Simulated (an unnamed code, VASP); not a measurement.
One calculation of Bi2Mo, two programs

```
Bi Mo
1.0
     5.28340    0.00000    0.00000
    -2.64170    4.57556    0.00000
     0.00000    0.00000    3.16003
Bi Mo
2 1
Cartesian
  0.0000 3.0504 1.5800
  2.6417 1.5252 1.5800
  0.0000 0.0000 0.0000
```

Alike in both runs: task relaxation of cell and atoms; functional PBE; k mesh 6 × 6 × 6; occupations gaussian, width 0.1 eV; no spin polarisation.

```csv
,VASP,unnamed code
version,VASP 6.6.1,unnamed code
potentials or method,"VASP PAW PBE potentials, release 64 (Bi_d, Mo_sv)","scalar-relativistic, plane waves, PAW"
plane-wave cutoff (eV),500,420
valence electrons in the cell,44,44
```

VASP gave:

```
gap on the k mesh at the Fermi level, each at its own relaxed structure (eV)  : none
relaxed volume (Å³/atom)                                                      : 25.44
relaxed length of the cell vector where the two differ most in proportion (Å) : 3.024
```

Q: What did the unnamed code give for the same quantities?

A: gap on the k mesh at the Fermi level, each at its own relaxed structure (eV): none; relaxed volume (Å³/atom): 25.45; relaxed length of the cell vector where the two differ most in proportion (Å): 3.026.

A gap of «none» marks a metal or a gap that the smearing closes.

Spin-orbit coupling is off throughout.

How long it took:

- unnamed code: 27 s of wall time on 1 thread of an AMD EPYC 7R43 (Zen 3), started by `dft run input.yaml --threads 1 --pin off --max-ram 2560MiB --backend cpu --events-out ev --progress --plain --runs-dir out`.

Each run was timed once on a shared host, so it is rough. The unnamed code's time covers its whole relaxation, of 5 steps. The unnamed code was a development build. These times show the scale of the cost.
